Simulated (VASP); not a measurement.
# HfS2: single point with PBE+D3(BJ)

HfS2, a slab with vacuum:

```xyz
3
Lattice="3.5460 0.0000 0.0000 -1.7730 3.0709 0.0000 0.0000 0.0000 32.0000" Properties=species:S:1:pos:R:3 pbc="T T T"
Hf    0.0000    0.0000   16.0000
S     0.0000    2.0473   17.3420
S     1.7730    1.0236   14.6580
```

```json
{"Program": "VASP 6.6.1", "Task": "single point", "Functional": "PBE", "Dispersion": "D3(BJ)", "Potentials or basis": "VASP PAW PBE potentials, release 64 (Hf_pv, S)", "Cutoff": "400 eV", "k mesh": "9 × 9 × 1", "Occupations": "gaussian, width 0.02 eV", "Spin": "no spin polarisation"}
```

| Quantity | Value |
| --- | --- |
| Largest force | 1.956 eV/Å |
| Band gap on the k mesh | 1.43 eV (least direct gap 2.03 eV) |
| Dispersion energy per atom | -0.244 eV |

Forces in eV/Å, atoms in the order of the input:
```
Hf   0.000  0.000  0.000
S    0.000  0.000  1.956
S    0.000  0.000 -1.956
```

Levels at points of the mesh, in eV from the valence-band top:
| k point | band 7 | band 8 | band 9 | band 10 | band 11 | band 12 | band 13 | band 14 | band 15 | band 16 |
| --- | --- | --- | --- | --- | --- | --- | --- | --- | --- | --- |
| (0.00, 0.00, 0.00) | -3.17 | -3.17 | -0.93 | 0.00 | 0.00 | 2.03 | 2.03 | 3.19 | 5.53 | 5.79 |

Wall time 82 s on 1 thread of Intel Xeon 8481C (shared host), peak memory 0.33 GiB.

Caveat: spin-orbit coupling is left out, which moves the levels of the heavy elements.
